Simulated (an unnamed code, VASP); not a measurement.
Two plane-wave programs on La2TeS2

```
CELL_PARAMETERS angstrom
0.00000 4.48971 0.00000
4.48971 0.00000 0.00000
2.24485 2.24485 -7.13022
ATOMIC_POSITIONS crystal
Te 0.00000 0.00000 0.00000
S 0.25000 0.75000 0.50000
S 0.75000 0.25000 0.50000
La 0.34175 0.34175 0.31650
La 0.65825 0.65825 0.68350
```

Alike in both runs: task single point; functional RPBE; k mesh 4 × 4 × 4; no spin polarisation.

|  | VASP | unnamed code |
| --- | --- | --- |
| version | VASP 6.6.1 | unnamed code |
| potentials or method | VASP PAW PBE potentials, release 64 (Te, S, La) | PAW plane waves |
| plane-wave cutoff (eV) | 500 | 420 |
| occupations | methfessel-paxton of order 1, width 0.0558 eV | cold, width 0.0558 eV |
| valence electrons in the cell | 40 | 50 |

```tsv
	VASP	unnamed code	unnamed code less VASP
gap on the k mesh at the Fermi level (eV)	0.92	0.92	-0.007
pressure (GPa)	13.3	13.5	+0.22
traceless stress, the component that is largest in VASP (GPa)	-4.19	-4.22	-0.032
rms of the force components (eV/Å)	1.552	1.567	+0.0150
```

VASP's potentials were made for PBE, not for RPBE. Atom by atom the forces differ by 0.015 eV/Å (rms over components). VASP's potentials hold 40 valence electrons a cell and the unnamed code's 50, so a difference there can come from the potentials and not from the codes.

Spin-orbit coupling is off throughout.

Run times:

- unnamed code: 5.2 s of wall time on 1 thread of an Intel Xeon 6975P-C (Granite Rapids), started by `dft run input.yaml --threads 1 --pin off --max-ram 2560MiB --backend cpu --events-out ev --progress --plain --runs-dir out`.

Each run was timed once on a shared host, so it is rough. A time includes anything else that the run computed. The unnamed code was a development build. These times show the scale of the cost.
